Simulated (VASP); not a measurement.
Write the native input for VASP 6.6.1 that does the following.

```yaml
Task: relaxation of cell and atoms
Functional: PBEsol
Potentials_or_basis: VASP PAW PBE potentials, release 64 (Nb_sv)
Cutoff: 500 eV
k_mesh: 18 × 18 × 18
Occupations: gaussian, width 0.1 eV
Spin: no spin polarisation
Dipole_correction: no
Further_INCAR_settings: ALGO = Normal; EDIFF = 1e-07; IBRION = 2; EDIFFG = -0.005; NSW = 70; ISIF = 3
```

The structure of Nb lies in POSCAR:

```
Nb
1.0
   -1.6555580008      1.6555580008      1.6555580008
    1.6555580008     -1.6555580008      1.6555580008
    1.6555580008      1.6555580008     -1.6555580008
Nb
1
Direct
    0.0000000000      0.0000000000      0.0000000000
```

The input as run:

INCAR

```
PREC = Accurate
ENCUT = 500
EDIFF = 1E-7
ISMEAR = 0
SIGMA = 0.1
LREAL = F
LASPH = T
NELM = 120
ALGO = Normal
ISIF = 3
LWAVE = F
LCHARG = F
GGA = PS
IBRION = 2
NSW = 70
EDIFFG = -0.005
GGA_COMPAT = F
NELMIN = 4
```

KPOINTS

```
regular mesh
0
Gamma
  18 18 18
```

Potentials or basis: VASP PAW PBE potentials, release 64 (Nb_sv).

Run with:

```bash
$ cat potpaw_PBE.64/Nb_sv/POTCAR > POTCAR
$ mpirun -np 1 vasp_std > vasp.out
```

It gave:

| Item | Value |
| --- | --- |
| Relaxed volume | 17.49 Å³/atom |
| Relaxed cell | a = 2.832 Å, b = 2.832 Å, c = 2.832 Å, α = 109.47°, β = 109.47°, γ = 109.47° |
| Space group after relaxing (to 0.1 Å) | Im-3m (No. 229) |
| Energy gained by relaxing | 13.3 meV/atom |
| Ionic steps | 4 |
| Pressure after relaxing | 0.0 GPa |
| Band gap on the k mesh | zero (an odd number of electrons rules out a gap without spin polarisation) |

Caveat: the PAW data sets were made with another functional, which shifts forces and pressure a little.

Wall time 110 s on 1 thread of Intel Xeon 8481C, on a shared host, peak memory 0.17 GiB.
